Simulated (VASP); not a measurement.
# MoS2 (v_n3.pb): single point with PBEsol+D3(BJ)

MoS2 (v_n3.pb), a slab with vacuum:

```
S Mo
1.0
     3.11677    0.00000    0.00000
    -1.55838    2.69920    0.00000
     0.00000    0.00000   25.02756
S Mo
2 1
Direct
  0.33333 0.66667 0.58547
  0.33333 0.66667 0.71178
  0.00000 0.00000 0.64940
```

```
Program                : VASP 6.6.1
Task                   : single point
Functional             : PBEsol
Dispersion             : D3(BJ)
Potentials or basis    : VASP PAW PBE potentials, release 64 (S, Mo_sv)
Cutoff                 : 400 eV
k mesh                 : 12 × 12 × 1
Occupations            : gaussian, width 0.04 eV
Spin                   : no spin polarisation
Dipole correction      : yes
Further INCAR settings : ALGO = Normal; EDIFF = 1e-06; NBANDS = 20; NELMDL = -8
```

```
Largest force              : 0.608 eV/Å
Band gap on the k mesh     : 1.85 eV, indirect (least direct gap 1.93 eV)
Dispersion energy per atom : -0.249 eV
```

Forces on the atoms (eV/Å):
```
S    0.000  0.000  0.608
S    0.000  0.000 -0.012
Mo   0.000  0.000 -0.595
```

Levels at points of the mesh, in eV from the valence-band top:
```csv
k point,band 10,band 11,band 12,band 13,band 14,band 15,band 16,band 17
"(0.00, 0.00, 0.00)",-2.01,-1.35,-1.35,-0.24,2.92,2.92,3.17,3.17
"(0.50, 0.00, 0.00)",-3.14,-2.06,-0.79,-0.70,2.50,2.95,3.92,4.44
```

Wall time 99 s on 1 thread of Intel Xeon 6975P-C (shared host), peak memory 0.27 GiB.

Caveat: the PAW data sets were made with another functional, which shifts forces and pressure a little.
